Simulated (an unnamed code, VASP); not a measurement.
CuHg7Te8: VASP beside the unnamed code

INCAR

```
ALGO = Normal
EDIFF = 1E-6
ENCUT = 520
GGA = PS
ISIF = 2
ISMEAR = 0
ISPIN = 2
LASPH = True
LCHARG = False
LDAU = True
LDAUJ = 0 0 0
LDAUL = 2 -1 -1
LDAUPRINT = 1
LDAUTYPE = 2
LDAUU = 5 0 0
LMAXMIX = 4
LORBIT = 11
LREAL = Auto
LUSENCCL = False
LWAVE = False
MAGMOM = 1 0 0 0 0 0 0 0 0 0 0 0 0 0 0 0
NBANDS = 90
NELM = 150
PREC = Accurate
SIGMA = 0.05
```

The input KPOINTS:

```
k-points
0
Gamma
  3 3 3
```

The input POSCAR:

```
CuHg7Te8
1.0
    0.0000000000      6.4530000000      6.4530000000
    6.4530000000      0.0000000000      6.4530000000
    6.4530000000      6.4530000000      0.0000000000
Cu Hg Te
1 7 8
Direct
    1.0000000000      1.0000000000      0.0000000000
    0.0071346836      0.0071346836      0.4928653164
    0.0071346836      0.4928653164      0.0071346836
    0.0071346836      0.4928653164      0.4928653164
    0.4928653164      0.0071346836      0.0071346836
    0.4928653164      0.0071346836      0.4928653164
    0.4928653164      0.4928653164      0.0071346836
    0.5000000000      0.5000000000      0.5000000000
    0.1166602840      0.1166602840      0.1166602840
    0.1166602840      0.1166602840      0.6500191480
    0.1166602840      0.6500191480      0.1166602840
    0.1225438790      0.6258187070      0.6258187070
    0.6500191480      0.1166602840      0.1166602840
    0.6258187070      0.1225438790      0.6258187070
    0.6258187070      0.6258187070      0.1225438790
    0.6258187070      0.6258187070      0.6258187070
```

Input for the unnamed code:

```yaml
crystal:
  lattice:
    - [0.0, 6.453, 6.453]
    - [6.453, 0.0, 6.453]
    - [6.453, 6.453, 0.0]
  atoms:
    - { symbol: Cu, position: [1.0, 1.0, 0.0], spin: 1.0 }
    - { symbol: Hg, position: [0.0071346836, 0.0071346836, 0.4928653164] }
    - { symbol: Hg, position: [0.0071346836, 0.4928653164, 0.0071346836] }
    - { symbol: Hg, position: [0.0071346836, 0.4928653164, 0.4928653164] }
    - { symbol: Hg, position: [0.4928653164, 0.0071346836, 0.0071346836] }
    - { symbol: Hg, position: [0.4928653164, 0.0071346836, 0.4928653164] }
    - { symbol: Hg, position: [0.4928653164, 0.4928653164, 0.0071346836] }
    - { symbol: Hg, position: [0.5, 0.5, 0.5] }
    - { symbol: Te, position: [0.116660284, 0.116660284, 0.116660284] }
    - { symbol: Te, position: [0.116660284, 0.116660284, 0.650019148] }
    - { symbol: Te, position: [0.116660284, 0.650019148, 0.116660284] }
    - { symbol: Te, position: [0.122543879, 0.625818707, 0.625818707] }
    - { symbol: Te, position: [0.650019148, 0.116660284, 0.116660284] }
    - { symbol: Te, position: [0.625818707, 0.122543879, 0.625818707] }
    - { symbol: Te, position: [0.625818707, 0.625818707, 0.122543879] }
    - { symbol: Te, position: [0.625818707, 0.625818707, 0.625818707] }
basis:
  ecutwfc: 420
  ecutrho_ratio: 4
kpoints:
  mp_grid: { grid: [3, 3, 3] }
hamiltonian:
  xc: pbesol
  hubbard: { sites: [{ site: 0, l: d, u_eff: 5.0 }] }
scf:
  occupations: { method: gaussian, width: 0.05 }
output:
  forces: true
  stress: true
  eigenvalues: true
  populations: true
  hubbard: { sites: [{ site: 0, l: d }] }
  write_density: true
  write_potential: true
  elf: true
  volumetric_format: npy
magnetization:
  spin_polarized: true
```

Alike in both runs: task single point; functional PBEsol; k mesh 3 × 3 × 3; occupations gaussian, width 0.05 eV; collinear spin; Hubbard terms Cu d U = 5.0 eV.

```csv
,VASP,unnamed code
version,VASP 6.6.1,unnamed code
potentials or method,"VASP PAW PBE potentials, release 64 (Cu, Hg, Te)","scalar-relativistic, plane waves, PAW"
plane-wave cutoff (eV),520,420
valence electrons in the cell,143,287
```

|  | VASP | unnamed code | unnamed code less VASP |
| --- | --- | --- | --- |
| gap on the k mesh at the Fermi level (eV) | none | none | - |
| pressure (GPa) | -0.8 | -0.9 | -0.08 |
| rms of the force components (eV/Å) | 0.020 | 0.002 | -0.0180 |
| net moment per atom (μB) | 0.00 | 0.00 | 0.000 |

VASP's potentials were made for PBE, not for PBEsol. The programs project onto different local orbitals, so the same U acts differently, and such runs can settle in different states. Atom by atom the forces differ by 0.020 eV/Å (rms over components). A gap of «none» marks a metal or a gap that the smearing closes. VASP's potentials hold 143 valence electrons a cell and the unnamed code's 287, so a difference there can come from the potentials and not from the codes. The unnamed code's warnings: filled band counts differ across k points, seeded moment not kept.

Neither program's run includes spin-orbit coupling.

How long it took:

|  | VASP | unnamed code |
| --- | --- | --- |
| wall time | not given | 24 s |
| run on | 1 MPI rank | 8 threads |
| processor | AMD EPYC 7R13 (Zen 3) | AMD EPYC 7R43 (Zen 3) |
| GPUs | 1 NVIDIA H100 GPU | none |
| launch command | `mpirun -np 1 vasp_std > vasp.out` | `dft run input.yaml --threads 8 --pin off --max-ram 16384MiB --backend cpu --events-out ev --progress --plain --runs-dir out` |

Each time is that of a single run on a shared host, so it is rough. A time includes anything else that the run computed. The unnamed code was a development build. These times show the scale of the cost.
